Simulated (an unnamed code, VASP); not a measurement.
# Two plane-wave programs on LaN

File INCAR:

```
SYSTEM = LaN
  PREC = Accurate
  ENCUT = 520
  EDIFF = 1E-7
  ISMEAR = 0
  SIGMA = 0.01
  LREAL = .FALSE.
  LASPH = .TRUE.
  NELM = 80
  ALGO = Normal
  ISIF = 2
  LWAVE = .FALSE.
  LCHARG = .FALSE.
  NBANDS = 24
```

Contents of KPOINTS:

```
regular mesh
0
G
  6 6 4
  0 0 0
```

POSCAR

```
LaN
1.0
    4.1362225300      0.0000000000      0.0000000000
   -2.0681112700      3.5820737900      0.0000000000
    0.0000000000      0.0000000000      5.9225931000
La N
2 2
Direct
    0.3246153972      0.6626384717      0.9924714042
    0.6635574260      0.3308123912      0.4926653380
    0.3321998782      0.6653516215      0.4057984277
    0.6576891337      0.3292228269      0.9060851832
```

Input for the unnamed code:

```yaml
crystal:
  lattice:
    - [4.13622253, 0.0, 0.0]
    - [-2.06811127, 3.58207379, 0.0]
    - [0.0, 0.0, 5.9225931]
  atoms:
    - { symbol: La, position: [0.32461539719921073, 0.6626384716755227, 0.9924714042206693] }
    - { symbol: La, position: [0.6635574260030269, 0.33081239116562744, 0.49266533801500634] }
    - { symbol: "N", position: [0.332199878222396, 0.6653516214672941, 0.4057984277237041] }
    - { symbol: "N", position: [0.6576891336908289, 0.329222826850767, 0.9060851832231376] }
basis:
  ecutwfc: 550.0
kpoints:
  mp_grid:
    grid: [6, 6, 4]
hamiltonian:
  xc: lda
scf:
  occupations:
    method: fixed
output:
  forces: true
```

Alike in both runs: task single point; functional LDA; k mesh 6 × 6 × 4; no spin polarisation.

|  | VASP | unnamed code |
| --- | --- | --- |
| version | VASP 6.6.1 | unnamed code |
| potentials or method | VASP PAW LDA potentials, release 64 (La, N), cutoff 520 eV | plane waves, PAW |
| occupations | gaussian, width 0.01 eV | fixed |
| valence electrons in the cell | 32 | 32 |

```tsv
	VASP	unnamed code	unnamed code less VASP
rms of the force components (eV/Å)	0.019	0.019	+0.0002
```

LDA's correlation is that of Perdew and Zunger in VASP and of Perdew and Wang (1992) in the unnamed code. Atom by atom the forces differ by 0.001 eV/Å (rms over components).

Spin-orbit coupling is off throughout.
